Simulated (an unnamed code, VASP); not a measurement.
**BeTe in VASP and in the unnamed code**

```
CELL_PARAMETERS angstrom
4.00549 0.00000 0.00000
0.00000 5.66463 0.00000
0.00000 0.00000 4.00549
ATOMIC_POSITIONS crystal
Be 0.00000 0.00000 0.00000
Be 0.50000 0.50000 0.50000
Te 0.50000 0.25000 0.00000
Te 0.00000 0.75000 0.50000
```

Alike in both runs: task single point; functional PBE; k mesh 6 × 4 × 6; occupations gaussian, width 0.02 eV; non-collinear spin, spin-orbit coupling.

|  | VASP | unnamed code |
| --- | --- | --- |
| version | VASP 6.6.1 | unnamed code |
| potentials or method | VASP PAW PBE potentials, release 64 (Be, Te) | plane waves, PAW |
| plane-wave cutoff (eV) | 600 | 420 |
| valence electrons in the cell | 16 | 36 |

|  | VASP | unnamed code | unnamed code less VASP |
| --- | --- | --- | --- |
| pressure (GPa) | 0.2 | 0.0 | -0.16 |

VASP's potentials hold 16 valence electrons a cell and the unnamed code's 36, so a difference there can come from the potentials and not from the codes.

Time and hardware:

- unnamed code: 16 s of wall time on 4 threads of an Intel Xeon Platinum 8559C (Emerald Rapids), started by `dft run input.yaml --threads 4 --pin off --max-ram 12288MiB --backend cpu --events-out ev --progress --plain --runs-dir out`.

Each run was timed once on a host shared with other jobs, which can slow it. A run may also have computed things that aren't shown. The unnamed code was a development build. These times show the scale of the cost.
